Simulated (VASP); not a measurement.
# Al4NiPd3 (P4/mmm) in VASP: relaxation of cell and atoms with PBE

Aim: the relaxation of cell and atoms of Al4NiPd3 with PBE.

Everything below comes from runs of VASP 6.6.1. Logs are shortened: lines on timing, memory, paths and dates and some standing lists are left out, and cuts for length are marked.

### Step 1. The cell of the first run

It takes space group P4/mmm (No. 123, tetragonal). The conventional cell has a = 4.286 Å, b = 4.286 Å, c = 6.096 Å, α = 90.00°, β = 90.00°, γ = 90.00°. Al (site symmetry 2mm) has 2 Ni at 2.59 Å and 6 Pd at 2.59 to 2.67 Å and 6 Al at 2.92 to 3.17 Å within 3.4 Å. Ni (site symmetry 4/mmm) has 8 Al at 2.59 Å and 6 Pd at 3.03 to 3.05 Å within 3.4 Å. Pd (site symmetry 4/mmm) has 8 Al at 2.59 Å and 4 Ni at 3.03 Å and 2 Pd at 3.05 Å within 3.4 Å. Pd (site symmetry 4/mmm) has 8 Al at 2.67 Å and 6 Pd at 3.03 to 3.05 Å within 3.5 Å. Pd (site symmetry 4/mmm) has 8 Al at 2.67 Å and 4 Pd at 3.03 Å and 2 Ni at 3.05 Å within 3.5 Å.

### Step 2. Relaxation of cell and atoms, PBE

INCAR reads:

```
SYSTEM = Al4NiPd3
  PREC = Accurate
  ENCUT = 600
  EDIFF = 1E-7
  ISMEAR = 0
  SIGMA = 0.1
  LREAL = .False.
  LASPH = .True.
  NELM = 120
  ALGO = Normal
  ISIF = 3
  LWAVE = .False.
  LCHARG = .False.
  GGA = PE
  IBRION = 2
  NSW = 100
  EDIFFG = -0.01
  GGA_COMPAT = .False.
  NELMIN = 4
```

KPOINTS reads:

```
regular mesh
0
Gamma
  10 10 6
  0 0 0
```

POSCAR reads:

```
Al4NiPd3
1.0
    4.2857394114      0.0000000000      0.0000000000
    0.0000000000      4.2857394114      0.0000000000
    0.0000000000      0.0000000000      6.0955167202
Al Ni Pd
4 1 3
Direct
    0.5000000000      0.0000000000      0.7601626316
    0.0000000000      0.5000000000      0.7601626316
    0.5000000000      0.0000000000      0.2398373684
    0.0000000000      0.5000000000      0.2398373684
    0.5000000000      0.5000000000      0.0000000000
    0.0000000000      0.0000000000      0.0000000000
    0.0000000000      0.0000000000      0.5000000000
    0.5000000000      0.5000000000      0.5000000000
```

Potentials or basis: VASP PAW PBE potentials, release 64 (Al, Ni, Pd).

On the command line:

```sh
> cat potpaw_PBE.64/Al/POTCAR potpaw_PBE.64/Ni/POTCAR potpaw_PBE.64/Pd/POTCAR > POTCAR
> mpirun -np 1 vasp_std > vasp.out
```

OUTCAR:

```text
SYSTEM = Al4NiPd3
   PREC = Accurate
   ENCUT = 600
   EDIFF = 1E-7
   ISMEAR = 0
   LREAL = .False.
   LASPH = .True.
   NELM = 120
   ISIF = 3
   GGA = PE
   IBRION = 2
   NSW = 100
   EDIFFG = -0.01
   NELMIN = 4

 ion  position               nearest neighbor table
   1  0.500  0.000  0.760-   5 2.59   6 2.59   5 2.59   6 2.59   7 2.67   8 2.67   8 2.67   7 2.67
                             3 2.92   2 3.03   2 3.03   2 3.03   2 3.03   3 3.17
   2  0.000  0.500  0.760-   5 2.59   6 2.59   6 2.59   5 2.59   7 2.67   7 2.67   8 2.67   8 2.67
                             4 2.92   1 3.03   1 3.03   1 3.03   1 3.03   4 3.17
   3  0.500  0.000  0.240-   5 2.59   6 2.59   5 2.59   6 2.59   7 2.67   8 2.67   8 2.67   7 2.67
                             1 2.92   4 3.03   4 3.03   4 3.03   4 3.03   1 3.17
   4  0.000  0.500  0.240-   5 2.59   6 2.59   6 2.59   5 2.59   7 2.67   7 2.67   8 2.67   8 2.67
                             2 2.92   3 3.03   3 3.03   3 3.03   3 3.03   2 3.17
   5  0.500  0.500  0.000-   1 2.59   2 2.59   3 2.59   4 2.59   1 2.59   3 2.59   2 2.59   4 2.59
                             6 3.03   6 3.03   6 3.03   6 3.03   8 3.05   8 3.05
   6  0.000  0.000  0.000-   1 2.59   2 2.59   3 2.59   4 2.59   2 2.59   4 2.59   1 2.59   3 2.59
                             5 3.03   5 3.03   5 3.03   5 3.03   7 3.05   7 3.05
   7  0.000  0.000  0.500-   1 2.67   2 2.67   3 2.67   4 2.67   2 2.67   4 2.67   1 2.67   3 2.67
                             8 3.03   8 3.03   8 3.03   8 3.03   6 3.05   6 3.05
   8  0.500  0.500  0.500-   1 2.67   2 2.67   3 2.67   4 2.67   1 2.67   3 2.67   2 2.67   4 2.67
                             7 3.03   7 3.03   7 3.03   7 3.03   5 3.05   5 3.05

  LATTYP: Found a simple tetragonal cell.
 ALAT       =     4.2857394114
 C/A-ratio  =     1.4222788964

  Lattice vectors:

 A1 = (   4.2857394114,   0.0000000000,   0.0000000000)
 A2 = (   0.0000000000,   4.2857394114,   0.0000000000)
 A3 = (   0.0000000000,   0.0000000000,   6.0955167202)

Analysis of symmetry for initial positions (statically):
=====================================================================
 Subroutine PRICEL returns:
 Original cell was already a primitive cell.

 Routine SETGRP: Setting up the symmetry group for a
 simple tetragonal supercell.

 Subroutine GETGRP returns: Found 16 space group operations
 (whereof 16 operations were pure point group operations)
 out of a pool of 16 trial point group operations.

The static configuration has the point symmetry D_4h.

Analysis of symmetry for dynamics (positions and initial velocities):
=====================================================================
 Subroutine PRICEL returns:
 Original cell was already a primitive cell.

[... 133 lines left out ...]
   EFERMI =   0.00;   METHOD = LEGACY
   ISMEAR =     0;   SIGMA  =   0.10  broadening in eV -4-tet -1-fermi 0-gaus
   EFERMI_NEDOS =   21; number of points for ismear=-14 and -15
   IALGO  =     38    algorithm
   IMIX   =      4    mixing-type and parameters
     AMIX     =   0.40;   BMIX     =  1.00
     AMIX_MAG =   1.60;   BMIX_MAG =  1.00
  volume/ion in A,a.u.               =      13.99        94.44
  Fermi-wavevector in a.u.,A,eV,Ry     =   1.267813  2.395820 21.869328  1.607350
  Thomas-Fermi vector in A             =   2.400941
   LORBIT       =      0    0 simple, 1 ext, 2 COOP (PROOUT), +10 PAW based schemes
   GGA     = PE    functional components
   LHFCALC =     F    Hartree Fock is set to
   AEXX    =    0.0000 exact exchange contribution
   IVDW    =     0    specifies the selected vdW correction
   LEPSILON=     F    determine dielectric tensor
   LRPA    =     F    only Hartree local field effects (RPA)
 conjugate gradient relaxation of ions
 non-spin polarized calculation
 Gauss-broadening in eV      SIGMA  =   0.10
  energy-cutoff  :      600.00
  volume of cell :      111.96
 maximum number of plane-waves:      3759
 NGX is ok and might be reduce to    36
   NGX = 17   NGY = 17   NGZ = 25

--------------------------------------- Ionic step        1  -------------------------------------------

 number of electron      52.0000006 magnetization

 Free energy of the ion-electron system (eV)
  ---------------------------------------------------
  ext. energy  EPLUGINS =         0.00000000
  ---------------------------------------------------
  free energy    TOTEN  =       -42.44156033 eV

  energy without entropy =      -42.42533476  energy(sigma->0) =      -42.43344754

------------------------ aborting loop because EDIFF is reached ----------------------------------------

  FORCE on cell =-STRESS in cart. coord.  units (eV):
  Direction    XX          YY          ZZ          XY          YZ          ZX
  --------------------------------------------------------------------------------------
  -------------------------------------------------------------------------------------
  Total       -0.1504558     -0.1504558      0.1360058      0.0000000      0.0000000     -0.0000000
  in kB       -2.1530666     -2.1530666      1.9462835      0.0000000      0.0000000     -0.0000000
  external PRESSURE =      -0.7866165 kB  Pullay stress =       0.0000000 kB
[... 155 lines left out ...]
--------------------------------------- Ionic step        5  -------------------------------------------

 number of electron      52.0000005 magnetization

 Free energy of the ion-electron system (eV)
  ---------------------------------------------------
  ext. energy  EPLUGINS =         0.00000000
  ---------------------------------------------------
  free energy    TOTEN  =       -42.44306058 eV

  energy without entropy =      -42.42737791  energy(sigma->0) =      -42.43521925

 E-fermi :  10.1236     XC(G=0): -11.9460

 val. band max:       10.1137520748   @ k =   0.5000   0.0000   0.1667
 cond. band min:      10.1359996976   @ k =   0.3000   0.0000   0.0000
 fundamental gap:      0.0222476228
 Fermi energy:        10.1236033659

 k-point     1 :       0.0000    0.0000    0.0000
  band No.  band energies     occupation
      1      -0.4015      2.00000
      2       3.3214      2.00000
      3       3.4181      2.00000
      4       3.4342      2.00000
      5       4.5154      2.00000
      6       4.5154      2.00000
[... 805 lines left out ...]
     30      12.6186      0.00000
     31      13.8852      0.00000

 [... further k-points ...]

------------------------ aborting loop because EDIFF is reached ----------------------------------------

  FORCE on cell =-STRESS in cart. coord.  units (eV):
  Direction    XX          YY          ZZ          XY          YZ          ZX
  --------------------------------------------------------------------------------------
  -------------------------------------------------------------------------------------
  Total       -0.0545260     -0.0545260      0.0478659      0.0000000      0.0000000     -0.0000000
  in kB       -0.7805174     -0.7805174      0.6851805      0.0000000      0.0000000     -0.0000000
  external PRESSURE =      -0.2919514 kB  Pullay stress =       0.0000000 kB
[... 23 lines left out ...]
  FREE ENERGIE OF THE ION-ELECTRON SYSTEM (eV)
  ---------------------------------------------------
  free  energy   TOTEN  =       -42.4430605801 eV

  energy  without entropy=      -42.4273779149  energy(sigma->0) =      -42.43521925

 reached required accuracy - stopping structural energy minimisation
```

OSZICAR:

```text
N       E                     dE             d eps       ncg     rms          rms(c)
DAV:   1     0.350256731965E+03    0.35026E+03   -0.25276E+04  5208   0.183E+03
[... 54 lines left out ...]
DAV:   3    -0.424433119828E+02    0.18047E-02   -0.13740E-02  7283   0.191E+00    0.164E-01
DAV:   4    -0.424430699119E+02    0.24207E-03   -0.85480E-04  7756   0.457E-01    0.395E-02
DAV:   5    -0.424430608972E+02    0.90147E-05   -0.85238E-05  7713   0.903E-02    0.109E-02
DAV:   6    -0.424430601644E+02    0.73273E-06   -0.88867E-06  6260   0.346E-02    0.511E-03
DAV:   7    -0.424430604129E+02   -0.24843E-06   -0.31030E-06  6952   0.164E-02    0.418E-03
DAV:   8    -0.424430605771E+02   -0.16422E-06   -0.93119E-07  6953   0.122E-02    0.580E-04
DAV:   9    -0.424430605801E+02   -0.29668E-08   -0.46063E-08  2807   0.242E-03
   5 F= -.42443061E+02 E0= -.42435219E+02  d E =-.145936E-03
```

Run time: 36 min. Hardware: 1 thread of Oxide Virtual Turin-like, shared host; peak memory 0.47 GiB.

Results:

- Free energy: -42.4431 eV
- Relaxed volume: 13.99 Å³/atom
- Relaxed cell: a = 4.280 Å, b = 4.280 Å, c = 6.111 Å, α = 90.00°, β = 90.00°, γ = 90.00°
- Space group after relaxing (to 0.1 Å): P4/mmm (No. 123)
- Energy gained by relaxing: 0.2 meV/atom
- Ionic steps: 5
- Pressure after relaxing: 0.0 GPa
- Largest force after relaxing: 0.008 eV/Å
- Band gap on the k mesh: zero (bands 26 and 27 overlap by 3.14 eV)

Forces on the atoms (eV/Å):
```
Al   0.000  0.000  0.008
Al   0.000  0.000  0.008
Al   0.000  0.000 -0.008
Al   0.000  0.000 -0.008
Ni   0.000  0.000  0.000
Pd   0.000  0.000  0.000
Pd   0.000  0.000  0.000
Pd   0.000  0.000  0.000
```

Stress tensor (GPa, compression positive):
```
-0.08  0.00  0.00
 0.00 -0.08  0.00
 0.00  0.00  0.07
```

Step by step:
```tsv
step	energy change (eV)	largest force (eV/Å)	pressure (GPa)	volume (Å³)
1	0.0000	0.0752	-0.08	111.96
2	-0.0011	0.0336	0.08	111.85
3	-0.0014	0.0002	0.20	111.76
4	-0.0014	0.0141	-0.20	112.05
5	-0.0015	0.0080	-0.03	111.93
```

Final structure:
```
CELL_PARAMETERS angstrom
4.27962 0.00000 0.00000
0.00000 4.27962 0.00000
0.00000 0.00000 6.11112
ATOMIC_POSITIONS crystal
Al 0.50000 0.00000 0.75898
Al 0.00000 0.50000 0.75898
Al 0.50000 0.00000 0.24102
Al 0.00000 0.50000 0.24102
Ni 0.50000 0.50000 0.00000
Pd 0.00000 0.00000 0.00000
Pd 0.00000 0.00000 0.50000
Pd 0.50000 0.50000 0.50000
```

Levels at points of the mesh, in eV from the Fermi level:
```
           k point  band 22  band 23  band 24  band 25  band 26  band 27  band 28  band 29  band 30  band 31
(0.00, 0.00, 0.00)    -1.70    -1.56    -1.16    -0.87     1.61     1.96     2.29     2.33     2.33     2.48
(0.50, 0.00, 0.00)    -1.94    -1.68    -1.21    -0.87    -0.67     1.00     1.16     2.29     2.90     4.70
(0.50, 0.50, 0.00)    -1.94    -1.80    -1.80    -1.69    -1.32    -0.92    -0.74     1.81     2.02     2.46
(0.00, 0.00, 0.50)    -1.17    -0.46    -0.46     0.02     0.02     0.48     0.80     1.76     1.98     2.45
(0.50, 0.00, 0.50)    -2.14    -2.07    -1.90     2.00     2.20     2.38     2.52     2.56     2.60     2.61
(0.50, 0.50, 0.50)    -1.94    -1.82    -1.82    -0.97    -0.95    -0.94    -0.76     4.39     4.39     4.40
```

Spin polarisation is off, so any magnetic state and its effect on volume and gap are missing.

The gap in the log of VASP goes by the Fermi energy; the results here count the filled bands.